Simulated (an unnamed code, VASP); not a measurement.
# One calculation of TiSb, two programs

The input INCAR:

```
SYSTEM = TiSb
ALGO = Normal
EDIFF = 1E-8
ENCUT = 400
GGA = PE
GGA_COMPAT = .False.
ISIF = 2
ISMEAR = -1
LASPH = .True.
LCHARG = .False.
LEFG = .True.
LREAL = .False.
LWAVE = .False.
NBANDS = 16
NELM = 120
PREC = Accurate
SIGMA = 0.05
```

KPOINTS

```
k-points
0
Gamma
  9 9 9
  0 0 0
```

The input POSCAR:

```
TiSb
1.0
    0.0000000000      3.0681142065      3.0681142065
    3.0681142065      0.0000000000      3.0681142065
    3.0681142065      3.0681142065      0.0000000000
Ti Sb
1 1
Direct
    0.0000000000      0.0000000000      0.0000000000
    0.2500000000      0.2500000000      0.2500000000
```

Input for the unnamed code:

```yaml
crystal:
  lattice:
    - [0.0, 3.0681142065, 3.0681142065]
    - [3.0681142065, 0.0, 3.0681142065]
    - [3.0681142065, 3.0681142065, 0.0]
  atoms:
    - { symbol: Ti, position: [0.0, 0.0, 0.0] }
    - { symbol: Sb, position: [0.25, 0.25, 0.25] }
kpoints:
  mp_grid: { grid: [9, 9, 9] }
scf:
  occupations: { method: fermi_dirac, width: 0.05 }
hamiltonian:
  xc: pbe
  pseudopotentials: { kind: all_electron, datasets: crystal }
output:
  forces: true
  stress: true
  eigenvalues: true
  efg: { contact_densities: true }
```

Alike in both runs: task electric field gradients; functional PBE; k mesh 9 × 9 × 9; occupations fermi-dirac, width 0.05 eV; no spin polarisation.

```csv
,VASP,unnamed code
version,VASP 6.6.1,unnamed code
potentials or method,"VASP PAW PBE potentials, release 64 (Ti_sv, Sb), cutoff 400 eV","all-electron PAW with datasets made for the crystal, scalar-relativistic"
```

The unnamed code gave:

| Item | Value |
| --- | --- |
| pressure (GPa) | 3.7 |

Estimate VASP's values.

pressure (GPa): 3.5.

The unnamed code ran all-electron here, and VASP with PAW potentials.

Spin-orbit coupling is off throughout.

Run times:

|  | unnamed code | VASP |
| --- | --- | --- |
| wall time | 12 s | not given |
| run on | 1 thread | 1 core |
| processor | not recorded | Intel Xeon 8481C |
| launch command | `dft run input.yaml --threads 1 --pin off --max-ram 2048MiB --backend cpu --events-out ev --progress --plain --runs-dir out` | `mpirun -np 1 vasp_std > vasp.out` |

Each run was timed once on a shared host, so it is rough. A run may also have computed things that aren't shown. The unnamed code was a development build.
